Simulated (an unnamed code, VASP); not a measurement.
## Ni in VASP and in the unnamed code

File INCAR:

```
PREC     = Accurate       # precision mode
ENCUT    = 520            # plane-wave cutoff, eV
EDIFF    = 1E-6           # SCF threshold, eV
ISMEAR   = 0              # smearing method
SIGMA    = 0.1            # smearing width, eV
LREAL    = False          # projectors in reciprocal space
LASPH    = True           # aspherical terms in the spheres
NELM     = 150            # most SCF steps
ALGO     = Normal         # electronic algorithm
ISIF     = 2              # what is computed and relaxed
LWAVE    = False          # write WAVECAR
LCHARG   = False          # write CHGCAR
ISPIN    = 2              # spin polarisation
MAGMOM   = 0.75           # initial moments
LORBIT   = 11             # projections on sites
LMAXMIX  = 4              # l up to which the mixer works
GGA      = PE             # functional
NBANDS   = 15             # bands
```

Contents of KPOINTS:

```
regular mesh
0
Gamma
  20 20 20
```

File POSCAR:

```
Ni
1.0
    0.0000000000      1.7414666131      1.7414666131
    1.7414666131      0.0000000000      1.7414666131
    1.7414666131      1.7414666131      0.0000000000
Ni
1
Direct
    0.0000000000      0.0000000000      0.0000000000
```

Input for the unnamed code:

```yaml
crystal:
  lattice:
    - [0.0, 1.7414666131, 1.7414666131]
    - [1.7414666131, 0.0, 1.7414666131]
    - [1.7414666131, 1.7414666131, 0.0]
  atoms:
    - { symbol: Ni, position: [0.0, 0.0, 0.0], spin: 0.75 }
basis:
  ecutwfc: 420
kpoints:
  mp_grid: { grid: [20, 20, 20] }
hamiltonian:
  xc: pbe
scf:
  occupations: { method: gaussian, width: 0.1 }
output:
  forces: true
  stress: true
  eigenvalues: true
  populations: true
magnetization:
  spin_polarized: true
```

Alike in both runs: task single point; functional PBE; k mesh 20 × 20 × 20; occupations gaussian, width 0.1 eV; collinear spin.

|  | VASP | unnamed code |
| --- | --- | --- |
| version | VASP 6.6.1 | unnamed code |
| potentials or method | VASP PAW PBE potentials, release 64 (Ni) | scalar-relativistic, plane waves, PAW |
| plane-wave cutoff (eV) | 520 | 420 |
| valence electrons in the cell | 10 | 18 |

VASP gave:

* gap on the k mesh at the Fermi level (eV): none
* pressure (GPa): 6.4
* net moment per atom (μB): 0.62
* size of the moment on the site where the two differ most (μB): 0.63

Q: What did the unnamed code give for the same quantities?

A: gap on the k mesh at the Fermi level (eV): none; pressure (GPa): 6.6; net moment per atom (μB): 0.63; size of the moment on the site where the two differ most (μB): 0.67.

Site moments also hang on the region over which each program counts them. A gap of «none» marks a metal or a gap that the smearing closes. VASP's potentials hold 10 valence electrons a cell and the unnamed code's 18, so a difference there can come from the potentials and not from the codes.

Time and hardware:

- unnamed code: 9.4 s of wall time on 1 thread of an Intel Xeon Platinum 8375C (Ice Lake), started by `dft run input.yaml --threads 1 --pin off --max-ram 2560MiB --backend cpu --events-out ev --progress --plain --runs-dir out`.

Each time is that of a single run on a shared host, so it is rough. A run may also have computed things that aren't shown. The unnamed code was a development build.
